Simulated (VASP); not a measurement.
# Rh (Fm-3m) in VASP: elastic constants with LDA

Aim: the elastic constants of Rh with LDA.

Program: VASP 6.6.1. These are calculated values, not measurements. Logs are shortened: lines on timing, memory, paths and dates and some standing lists are left out, and cuts for length are marked.

## 1. The cell of the first run

It takes space group Fm-3m (No. 225, cubic). Conventional cell: a = 3.758 Å, b = 3.758 Å, c = 3.758 Å, α = 90.00°, β = 90.00°, γ = 90.00°. Within 3.5 Å of Rh (site symmetry m-3m) lie 12 Rh at 2.66 Å.

## 2. Elastic constants, LDA

The input, INCAR:

```
SYSTEM = Rh
PREC = Accurate ; ENCUT = 600
EDIFF = 1E-8 ; ISMEAR = -1
SIGMA = 0.15 ; LREAL = .FALSE.
LASPH = .TRUE. ; NELM = 80
ALGO = Fast ; ISIF = 3
LWAVE = .FALSE. ; LCHARG = .TRUE.
GGA = CA ; IBRION = 6
NFREE = 2 ; POTIM = 0.015
NSW = 1
```

The input, KPOINTS:

```
regular mesh
0
G
  26 26 26
  0 0 0
```

The input, POSCAR:

```
Rh
1.0
    0.0000000000      1.8789288034      1.8789288034
    1.8789288034      0.0000000000      1.8789288034
    1.8789288034      1.8789288034      0.0000000000
Rh
1
Direct
    0.0000000000      0.0000000000      0.0000000000
```

Potentials or basis: VASP PAW LDA potentials, release 64 (Rh_pv).

Started as:

```console
$ cat potpaw_LDA.64/Rh_pv/POTCAR > POTCAR
$ mpirun -np 1 vasp_std > vasp.out
```

OUTCAR:

```text
SYSTEM = Rh
   PREC = Accurate
   ENCUT = 600
   EDIFF = 1E-8
   ISMEAR = -1
   LREAL = .FALSE.
   LASPH = .TRUE.
   NELM = 80
   ISIF = 3
   GGA = CA
   IBRION = 6
   NFREE = 2
   POTIM = 0.015
   NSW = 1

 ion  position               nearest neighbor table
   1  0.000  0.000  0.000-

  LATTYP: Found a face centered cubic cell.
 ALAT       =     3.7578576068

  Lattice vectors:

 A1 = (   0.0000000000,   1.8789288034,   1.8789288034)
 A2 = (   1.8789288034,   0.0000000000,   1.8789288034)
 A3 = (   1.8789288034,   1.8789288034,   0.0000000000)

Analysis of symmetry for initial positions (statically):
=====================================================================
 Subroutine PRICEL returns:
 Original cell was already a primitive cell.

 Routine SETGRP: Setting up the symmetry group for a
 face centered cubic supercell.

 Subroutine GETGRP returns: Found 48 space group operations
 (whereof 48 operations were pure point group operations)
 out of a pool of 48 trial point group operations.

The static configuration has the point symmetry O_h .

Analysis of symmetry for dynamics (positions and initial velocities):
=====================================================================
 Subroutine PRICEL returns:
 Original cell was already a primitive cell.

 Routine SETGRP: Setting up the symmetry group for a
 face centered cubic supercell.

 Subroutine GETGRP returns: Found 48 space group operations
 (whereof 48 operations were pure point group operations)
 out of a pool of 48 trial point group operations.

The dynamic configuration has the point symmetry O_h .

 Subroutine INISYM returns: Found 48 space group operations
 (whereof 48 operations are pure point group operations),
 and found     1 'primitive' translations

----------------------------------------------------------------------------------------

                                     Primitive cell

  volume of cell :      13.2666

  direct lattice vectors                    reciprocal lattice vectors
     0.000000000  1.878928803  1.878928803    -0.266109072  0.266109072  0.266109072
     1.878928803  0.000000000  1.878928803     0.266109072 -0.266109072  0.266109072
     1.878928803  1.878928803  0.000000000     0.266109072  0.266109072 -0.266109072

  length of vectors
     2.657206597  2.657206597  2.657206597     0.460914433  0.460914433  0.460914433

  position of ions in fractional coordinates (direct lattice)
     0.000000000  0.000000000  0.000000000

  ion indices of the primitive-cell ions
   primitive index   ion index
                 1           1

----------------------------------------------------------------------------------------

 KPOINTS: regular mesh

Automatic generation of k-mesh.
 Grid dimensions read from file:
 generate k-points for:   26   26   26

 Generating k-lattice:

  Cartesian coordinates                     Fractional coordinates (reciprocal lattice)
    -0.010234964  0.010234964  0.010234964     0.038461538  0.000000000  0.000000000
     0.010234964 -0.010234964  0.010234964     0.000000000  0.038461538  0.000000000
     0.010234964  0.010234964 -0.010234964     0.000000000  0.000000000  0.038461538

  Length of vectors
     0.017727478  0.017727478  0.017727478

[... 98 lines left out ...]
  ---------------------------------------------------
  ext. energy  EPLUGINS =         0.00000000
  ---------------------------------------------------
  free energy    TOTEN  =        -8.73000190 eV

  energy without entropy =       -8.63469428  energy(sigma->0) =       -8.68234809

------------------------ aborting loop because EDIFF is reached ----------------------------------------

  FORCE on cell =-STRESS in cart. coord.  units (eV):
  Direction    XX          YY          ZZ          XY          YZ          ZX
  --------------------------------------------------------------------------------------
  -------------------------------------------------------------------------------------
  Total        0.0577249      0.0577249      0.0577249      0.0000000      0.0000000      0.0000000
  in kB        6.9712816      6.9712816      6.9712816      0.0000000      0.0000000      0.0000000
  external PRESSURE =       6.9712816 kB  Pullay stress =       0.0000000 kB
[... 86 lines left out ...]
  FREE ENERGIE OF THE ION-ELECTRON SYSTEM (eV)
  ---------------------------------------------------
  free  energy   TOTEN  =        -8.7244006223 eV

  energy  without entropy=       -8.6315045576  energy(sigma->0) =       -8.67795259

[... ionic steps 4 to 12 ...]

--------------------------------------- Ionic step       13  -------------------------------------------

 number of electron      15.0000001 magnetization

------------------------ aborting loop because EDIFF is reached ----------------------------------------
[... 65 lines left out ...]
--------------------------------------- Ionic step       15  -------------------------------------------

 number of electron      15.0000001 magnetization

 Free energy of the ion-electron system (eV)
  ---------------------------------------------------
  ext. energy  EPLUGINS =         0.00000000
  ---------------------------------------------------
  free energy    TOTEN  =        -8.73000169 eV

  energy without entropy =       -8.63469424  energy(sigma->0) =       -8.68234797

 E-fermi :  12.3699     XC(G=0): -14.5797

 val. band max:       12.3679830491   @ k =  -0.3077   0.0385   0.0000
 cond. band min:      12.3764492822   @ k =  -0.4231   0.4231   0.0000
 fundamental gap:      0.0084662331
 Fermi energy:        12.3699295566

 k-point     1 :       0.0000    0.0000    0.0000
  band No.  band energies     occupation
      1     -33.8366      2.00000
      2     -33.8366      2.00000
      3     -33.8366      2.00000
      4       4.0883      2.00000
      5       9.1018      2.00000
      6       9.1018      2.00000
      7       9.1018      2.00000
      8      11.3484      1.99780
      9      11.3484      1.99780
     10      28.2972      0.00000
     11      32.6466      0.00000
[... 309 lines left out ...]
 k-point    24 :       0.3846    0.0385    0.0000
  band No.  band energies     occupation
      1     -34.5523      2.00000
      2     -33.9437      2.00000
      3     -33.9362      2.00000
      4       6.0987      2.00000
      5       9.1505      2.00000
      6       9.2570      2.00000
      7      10.8316      1.99993
      8      12.5773      0.40121
      9      12.6056      0.34415
     10      23.8914      0.00000
     11      28.7012      0.00000

 [... further k-points ...]

------------------------ aborting loop because EDIFF is reached ----------------------------------------

  FORCE on cell =-STRESS in cart. coord.  units (eV):
  Direction    XX          YY          ZZ          XY          YZ          ZX
  --------------------------------------------------------------------------------------
  -------------------------------------------------------------------------------------
  Total        0.0578163      0.0578163      0.0578163     -0.0000000      0.0000000      0.0000000
  in kB        6.9823211      6.9823211      6.9823211     -0.0000000      0.0000000      0.0000000
  external PRESSURE =       6.9823211 kB  Pullay stress =       0.0000000 kB
[... 16 lines left out ...]
  FREE ENERGIE OF THE ION-ELECTRON SYSTEM (eV)
  ---------------------------------------------------
  free  energy   TOTEN  =        -8.7300016899 eV

  energy  without entropy=       -8.6346942426  energy(sigma->0) =       -8.68234797

 INTERNAL STRAIN TENSORS FROM STRAINED CELLS
 ============================================

 INTERNAL STRAIN TENSOR FOR ION    1 for displacements in x,y,z  (eV/Angst):
          X           Y           Z          XY          YZ          ZX
  --------------------------------------------------------------------------------
  x     0.00000    -0.00000    -0.00000     0.00000     0.00000    -0.00000
  y    -0.00000     0.00000     0.00000    -0.00000     0.00000     0.00000
  z    -0.00000     0.00000     0.00000     0.00000    -0.00000     0.00000

 INTERNAL STRAIN TENSORS FROM DISPLACED ATOMS
 ============================================

 INTERNAL STRAIN TENSOR FOR ION    1 for displacements in x,y,z  (eV/Angst):
          X           Y           Z          XY          YZ          ZX
  --------------------------------------------------------------------------------
  x     0.00000     0.00000     0.00000     0.00000     0.00000     0.00000
  y     0.00000     0.00000     0.00000     0.00000     0.00000     0.00000
  z     0.00000     0.00000     0.00000     0.00000     0.00000     0.00000

 Eigenvectors and eigenvalues of the dynamical matrix
 ----------------------------------------------------

   1 f  =    0.000000 THz     0.000000 2PiTHz    0.000000 cm-1     0.000000 meV
             X         Y         Z           dx          dy          dz
      0.000000  0.000000  0.000000     0.576683   -0.816968    0.000000

   2 f  =    0.000000 THz     0.000000 2PiTHz    0.000000 cm-1     0.000000 meV
             X         Y         Z           dx          dy          dz
      0.000000  0.000000  0.000000    -0.816968   -0.576683    0.000000

   3 f  =    0.000000 THz     0.000000 2PiTHz    0.000000 cm-1     0.000000 meV
             X         Y         Z           dx          dy          dz
      0.000000  0.000000  0.000000     0.000000    0.000000    1.000000

--------------------------------------------------------------------------------------------------------

 ELASTIC MODULI CONTR FROM IONIC RELAXATION (kBar)
 Direction    XX          YY          ZZ          XY          YZ          ZX
 --------------------------------------------------------------------------------
 XX           0.0000      0.0000      0.0000      0.0000      0.0000      0.0000
 YY           0.0000      0.0000      0.0000      0.0000      0.0000      0.0000
 ZZ           0.0000      0.0000      0.0000      0.0000      0.0000      0.0000
 XY           0.0000      0.0000      0.0000      0.0000      0.0000      0.0000
 YZ           0.0000      0.0000      0.0000      0.0000      0.0000      0.0000
 ZX           0.0000      0.0000      0.0000      0.0000      0.0000      0.0000
 --------------------------------------------------------------------------------

 TOTAL ELASTIC MODULI (kBar)
 Direction    XX          YY          ZZ          XY          YZ          ZX
 --------------------------------------------------------------------------------
 XX        4906.3203   2271.2754   2271.2754      0.0000      0.0000      0.0000
 YY        2271.2754   4906.3203   2271.2754      0.0000      0.0000      0.0000
 ZZ        2271.2754   2271.2754   4906.3203      0.0000      0.0000     -0.0000
 XY           0.0000      0.0000      0.0000   2158.0830      0.0000      0.0000
 YZ           0.0000      0.0000      0.0000      0.0000   2158.0830      0.0000
 ZX           0.0000      0.0000     -0.0000      0.0000      0.0000   2158.0830
 --------------------------------------------------------------------------------
```

Wall time 2 h (1 thread of Intel Xeon 8259CL, shared host); peak memory 1.5 GiB.

Results:

```yaml
Elastic_constants_C11_C12_C44: 491, 227, 216 GPa
Voigt_bulk_modulus: 315 GPa
```

Elastic tensor in Voigt notation (GPa, in the Cartesian axes of the cell as first typed):
```
491 227 227   0   0   0
227 491 227   0   0   0
227 227 491   0   0   0
  0   0   0 216   0   0
  0   0   0   0 216   0
  0   0   0   0   0 216
```

Clamped-ion elastic tensor (GPa):
```
491 227 227   0   0   0
227 491 227   0   0   0
227 227 491   0   0   0
  0   0   0 216   0   0
  0   0   0   0 216   0
  0   0   0   0   0 216
```
